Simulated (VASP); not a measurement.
The system is PtSe2.

```xyz
3
Lattice="3.6765 0.0000 0.0000 -1.8383 3.1840 0.0000 0.0000 0.0000 6.3713" Properties=species:S:1:pos:R:3 pbc="T T T"
Pt    0.0000    0.0000    0.0000
Se    1.8383    1.0613    5.0580
Se    0.0000    2.1226    1.3133
```

This cell differs from its parent crystal: equal strain along all axes, cell held: -2.0 %.

| Item | Value |
| --- | --- |
| Program | VASP 6.6.1 |
| Task | relaxation of the atoms |
| Functional | PBE |
| Potentials or basis | VASP PAW PBE potentials, release 64 (Pt, Se) |
| Cutoff | 520 eV |
| k mesh | 12 × 12 × 4 |
| Occupations | gaussian, width 0.02 eV |
| Spin | no spin polarisation |

At the start: pressure 4.2 GPa; volume 24.86 Å³/atom.

Task: How do energy, volume and symmetry change on relaxing?

Result: Over 4 steps the energy falls by 4.8 meV/atom at a fixed cell; space group P-3m1 (No. 164, to 0.1 Å) before and after.

The path:
| step | energy change (eV) | largest force (eV/Å) | pressure (GPa) |
| --- | --- | --- | --- |
| 1 | 0.0000 | 0.4217 | 4.21 |
| 2 | -0.0120 | 0.1728 | 3.00 |
| 3 | -0.0145 | 0.0081 | 2.11 |
| 4 | -0.0145 | 0.0004 | 2.14 |

Final structure:
```xyz
3
Lattice="3.6765 0.0000 0.0000 -1.8383 3.1840 0.0000 0.0000 0.0000 6.3713" Properties=species:S:1:pos:R:3 pbc="T T T"
Pt    0.0000    0.0000    0.0000
Se    1.8383    1.0613    5.0231
Se    0.0000    2.1226    1.3482
```

Caveat: the cell differs from its parent crystal (equal strain along all axes, cell held: -2.0 %); this functional lacks dispersion, which binds layers or chains, so the pressure and a relaxed spacing across them are unreliable.

The PBE relaxation behind this (3 atoms in its input) took 80 s (wall time) on one MPI rank of Intel Xeon 6975P-C (Granite Rapids). The command was `mpirun -np 1 vasp_std > vasp.out`. The host was shared, so the time is rough.
